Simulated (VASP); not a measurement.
The system is HfMo.

```xyz
2
Lattice="3.3405 0.0000 0.0000 0.0000 3.3405 0.0000 0.0000 0.0000 3.3405" Properties=species:S:1:pos:R:3 pbc="T T T"
Hf    0.0000    0.0000    0.0000
Mo    1.6703    1.6703    1.6703
```

* Program: VASP 6.6.1
* Task: relaxation of cell and atoms
* Functional: r2SCAN
* Potentials or basis: VASP PAW PBE potentials, release 64 (Hf_pv, Mo_sv)
* Cutoff: 600 eV
* k mesh: 6 × 6 × 6
* Occupations: gaussian, width 0.1 eV
* Spin: no spin polarisation

At the start: pressure -4.9 GPa; volume 18.64 Å³/atom.

Question: How do energy, volume and symmetry change on relaxing?

Answer: Over 3 steps the energy falls by 8.7 meV/atom and the volume is 18.09 Å³/atom (-3.0 %); space group Pm-3m (No. 221, to 0.1 Å) before and after.

Step by step:
```tsv
step	energy change (eV)	largest force (eV/Å)	pressure (GPa)	volume (Å³)
1	0.0000	0.0000	-4.91	37.28
2	0.0368	0.0000	9.60	34.28
3	-0.0174	0.0000	-0.11	36.18
```

Final structure:
```
Hf Mo
1.0
     3.30727    0.00000    0.00000
     0.00000    3.30727    0.00000
     0.00000    0.00000    3.30727
Hf Mo
1 1
Direct
  0.00000 0.00000 0.00000
  0.50000 0.50000 0.50000
```

Caveat: the PAW data sets were made with another functional, which shifts forces and pressure a little.

The r2SCAN cell relaxation behind this (2 atoms in its input) took 2.1 min (wall time) on one MPI rank of Intel Xeon 8481C. The command was `mpirun -np 1 vasp_std > vasp.out`. The host was shared, so the time is rough.
